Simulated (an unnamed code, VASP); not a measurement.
## One calculation of Si2W, two programs

Contents of INCAR:

```
SYSTEM = Si2W
  PREC = Accurate
  ENCUT = 520
  EDIFF = 1E-6
  ISMEAR = 0
  SIGMA = 0.15
  LREAL = .FALSE.
  LASPH = .TRUE.
  NELM = 60
  ALGO = Fast
  ISIF = 2
  LWAVE = .FALSE.
  LCHARG = .FALSE.
  GGA = PS
  NBANDS = 18
```

File KPOINTS:

```
Automatic mesh
0
G
  24 24 24
  0 0 0
```

Contents of POSCAR:

```
Si2W
1.0
   -1.6231874366      1.6231874366      3.8029491155
    1.6231874366     -1.6231874366      3.8029491155
    1.6231874366      1.6231874366     -3.8029491155
Si W
2 1
Direct
    0.3344989448      0.3344989448      0.0000000000
    0.6655010552      0.6655010552      0.0000000000
    0.0000000000      0.0000000000      0.0000000000
```

Input for the unnamed code:

```yaml
crystal:
  lattice:
    - [-1.6231874366, 1.6231874366, 3.8029491155]
    - [1.6231874366, -1.6231874366, 3.8029491155]
    - [1.6231874366, 1.6231874366, -3.8029491155]
  atoms:
    - { symbol: Si, position: [0.3344989448, 0.3344989448, 0.0] }
    - { symbol: Si, position: [0.6655010552, 0.6655010552, 0.0] }
    - { symbol: W, position: [0.0, 0.0, 0.0] }
basis:
  ecutwfc: 420
kpoints:
  mp_grid: { grid: [24, 24, 24] }
hamiltonian:
  xc: pbesol
scf:
  occupations: { method: gaussian, width: 0.15 }
output:
  forces: true
  stress: true
  eigenvalues: true
```

Alike in both runs: task single point; functional PBEsol; k mesh 24 × 24 × 24; occupations gaussian, width 0.15 eV; no spin polarisation.

|  | VASP | unnamed code |
| --- | --- | --- |
| version | VASP 6.6.1 | unnamed code |
| potentials or method | VASP PAW PBE potentials, release 64 (Si, W_sv) | scalar-relativistic, plane waves, PAW |
| plane-wave cutoff (eV) | 520 | 420 |
| valence electrons in the cell | 22 | 22 |

The unnamed code gave:

```
gap on the k mesh at the Fermi level (eV)                     : none
pressure (GPa)                                                : 1.3
traceless stress, the component that is largest in VASP (GPa) : 12.49
```

Question: What did VASP give for the same quantities?

Answer: gap on the k mesh at the Fermi level (eV): none; pressure (GPa): 1.7; traceless stress, the component that is largest in VASP (GPa): 12.49.

VASP's potentials were made for PBE, not for PBEsol. A gap of «none» marks a metal or a gap that the smearing closes. With one functional, cell and mesh, what is left measures potentials, basis and numerics.

Spin-orbit coupling is off throughout.

Run times:

|  | unnamed code | VASP |
| --- | --- | --- |
| wall time | 49 s | not given |
| run on | 1 thread | 1 core |
| processor | Arm Neoverse V1 | virtual AMD Turin |
| launch command | `dft run input.yaml --threads 1 --pin off --max-ram 2560MiB --backend cpu --events-out ev --progress --plain --runs-dir out` | `mpirun -np 1 vasp_std > vasp.out` |

Each run was timed once on a shared host, so it is rough. A time includes anything else that the run computed. The unnamed code was a development build.
